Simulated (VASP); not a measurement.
A run of VASP 6.6.1:

INCAR

```
SYSTEM = Cs7Ca8BiF23
  PREC = Accurate
  ENCUT = 520
  EDIFF = 1E-6
  ISMEAR = -1
  SIGMA = 0.05
  LREAL = Auto
  LASPH = .TRUE.
  NELM = 200
  ALGO = Normal
  ISIF = 2
  LWAVE = .FALSE.
  LCHARG = .FALSE.
  ISPIN = 2
  MAGMOM = 0 0 0 0 0 0 0 0.333 0.333 0.333 0 0 0 0 0 0 0 0 0 0 0 0 0 0 0 0 0 0 0 0 0 0 0 0 0 0 0 0 0
  LORBIT = 11
  GGA = PS
  ISYM = 0
  NBANDS = 188
  GGA_COMPAT = .FALSE.
  NCORE = 4
```

Contents of KPOINTS:

```
Automatic mesh
0
Gamma
  1 1 1
  0.25 0.25 0.25
```

The input POSCAR:

```
Cs7Ca8BiF23
1.0
    8.9888280000      0.0000000000      0.0000000000
    0.0000000000      8.9888280000      0.0000000000
    0.0000000000      0.0000000000      8.9888280000
Cs Bi Ca F
7 1 8 23
Direct
    0.9943680000      0.9947840000      0.0002800000
    0.9928210000      0.9931540000      0.5000570000
    0.9962450000      0.5074780000      0.0001010000
    0.9895950000      0.5094430000      0.5003710000
    0.5072800000      0.9966110000      0.0001670000
    0.5091410000      0.9898960000      0.5003500000
    0.5061510000      0.5064020000      0.0003840000
    0.4756920000      0.4760820000      0.4999120000
    0.2536860000      0.2540340000      0.2371390000
    0.2538380000      0.2541350000      0.7631650000
    0.2501190000      0.7531330000      0.2517590000
    0.2501710000      0.7532250000      0.7487430000
    0.7527670000      0.2503780000      0.2517170000
    0.7529210000      0.2504800000      0.7487170000
    0.7477480000      0.7480440000      0.2506800000
    0.7477170000      0.7480260000      0.7498320000
    0.2369100000      0.2370950000      0.0001260000
    0.2478440000      0.7678870000      0.0002510000
    0.2345030000      0.7558310000      0.5002440000
    0.7673570000      0.2481700000      0.0002290000
    0.7556120000      0.2350120000      0.5002270000
    0.7493950000      0.7498060000      0.0002810000
    0.7539380000      0.7542170000      0.5002700000
    0.0084320000      0.2510560000      0.2716000000
    0.0085580000      0.2509300000      0.7288290000
    0.9989640000      0.7537780000      0.2480030000
    0.9989720000      0.7539150000      0.7524890000
    0.5007500000      0.2384290000      0.2299760000
    0.5008950000      0.2385590000      0.7705690000
    0.4990210000      0.7611390000      0.2412170000
    0.4989930000      0.7610640000      0.7593730000
    0.2506430000      0.0087730000      0.2716970000
    0.2505530000      0.0088690000      0.7286970000
    0.2381280000      0.5011310000      0.2297790000
    0.2383220000      0.5012390000      0.7707440000
    0.7535380000      0.9992910000      0.2480590000
    0.7536560000      0.9992880000      0.7524440000
    0.7607510000      0.4993570000      0.2412230000
    0.7606600000      0.4993210000      0.7594150000
```

Potentials or basis: VASP PAW PBE potentials, release 64 (Cs_sv, Bi_d, Ca_sv, F).

Launch:

```bash
$ cat potpaw_PBE.64/Cs_sv/POTCAR potpaw_PBE.64/Bi_d/POTCAR potpaw_PBE.64/Ca_sv/POTCAR potpaw_PBE.64/F/POTCAR > POTCAR
$ mpirun -np 4 vasp_std > vasp.out
```

Hardware: 4 MPI ranks on Intel(R) Xeon(R) Platinum 8259CL CPU @ 2.50GHz (Skylake/Cascade Lake), on a shared host.

Estimate the wall time of this run.

It took 11 min on 4 MPI ranks on Intel(R) Xeon(R) Platinum 8259CL CPU @ 2.50GHz (Skylake/Cascade Lake), with other jobs on the host, peak memory 0.46 GiB a rank. Counts: scf iterations 18, k points 4.
